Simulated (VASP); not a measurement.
System: Cu.

```
Cu
1.0
    14.00000    0.00000    0.00000
     0.00000   14.40000    0.00000
     0.00000    0.00000   14.80000
Cu
1
Direct
  0.50000 0.50000 0.50000
```

Base run:

| Quantity | Value |
| --- | --- |
| Program | VASP 6.6.1 |
| Functional | PBE |
| Potentials or basis | VASP PAW PBE potentials, release 64 (Cu) |
| Cutoff | 520 eV |
| k mesh | 1 × 1 × 1 |
| Occupations | fermi-dirac, width 0.01 eV |
| Spin | collinear spin |
| Starting moments | [1.0] μB |

Its results: band gap on the k mesh 0.83 eV; pressure 0.0 GPa; net moment 1.00 μB per cell; site moments Cu +0.31 μB.

**Question.** The run is repeated on the same cell with these changes: functional from PBE to HSE06. What comes out?

**Answer.** Band gap on the k mesh 1.97 eV; pressure 0.0 GPa; net moment 1.00 μB per cell; site moments Cu +0.31 μB.

Caveats: the PAW data sets were made with another functional, which shifts forces and pressure a little (at least some runs).

A k mesh can miss the band edges.

Wall-clock times: PBE single point, 8.5 min; HSE06 single point, 28 min. They ran on one MPI rank of virtual AMD Turin. Launch command: `mpirun -np 1 vasp_gam > vasp.out`. The times give a sense of scale, and aren't a controlled comparison. The hosts were shared, so the times are rough.
